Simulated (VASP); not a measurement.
Crystal: Zr3Si.

```
Zr Si
1.0
     0.00000    3.51625    3.51625
     3.51625    0.00000    3.51625
     3.51625    3.51625    0.00000
Zr Si
3 1
Direct
  0.25000 0.25000 0.25000
  0.75000 0.75000 0.75000
  0.50000 0.50000 0.50000
  0.00000 0.00000 0.00000
```

The cell was generated, and may not be a known phase.

| Quantity | Value |
| --- | --- |
| Program | VASP 6.6.1 |
| Task | relaxation of cell and atoms |
| Functional | PBE |
| Potentials or basis | VASP PAW PBE potentials, release 64 (Zr_sv, Si) |
| Cutoff | 500 eV |
| k mesh | 4 × 4 × 4 |
| Occupations | gaussian, width 0.1 eV |
| Spin | no spin polarisation |

At the start: pressure -7.9 GPa; volume 21.74 Å³/atom.

Where does the relaxation end?

Over 3 steps the energy falls by 48.0 meV/atom and the volume is 19.97 Å³/atom (-8.2 %); space group Fm-3m (No. 225, to 0.1 Å) before and after.

Step by step:
```tsv
step	energy change (eV)	largest force (eV/Å)	pressure (GPa)	volume (Å³)
1	0.0000	0.0000	-7.92	86.95
2	-0.0327	0.0000	9.54	74.12
3	-0.1919	0.0000	-0.08	79.86
```

Final structure:
```cif
data_structure
_symmetry_space_group_name_H-M 'P 1'
_symmetry_Int_Tables_number 1
_cell_length_a 4.8337
_cell_length_b 4.8337
_cell_length_c 4.8337
_cell_angle_alpha 60.000
_cell_angle_beta 60.000
_cell_angle_gamma 60.000
_cell_volume 79.86
loop_
_atom_site_label
_atom_site_type_symbol
_atom_site_fract_x
_atom_site_fract_y
_atom_site_fract_z
_atom_site_occupancy
Zr1 Zr 0.25000 0.25000 0.25000 1
Zr2 Zr 0.75000 0.75000 0.75000 1
Zr3 Zr 0.50000 0.50000 0.50000 1
Si1 Si 0.00000 0.00000 0.00000 1
```

Caveat: the k points lie up to 0.40 Å⁻¹ apart in the final cell, too coarse for converged energies and pressures of a metal.

Timing: the PBE cell relaxation behind this (4 atoms in its input) took 63 s of wall time on one MPI rank of Intel Xeon 8481C. The command was `mpirun -np 1 vasp_std > vasp.out`. The host was shared with other jobs, which can slow a run.
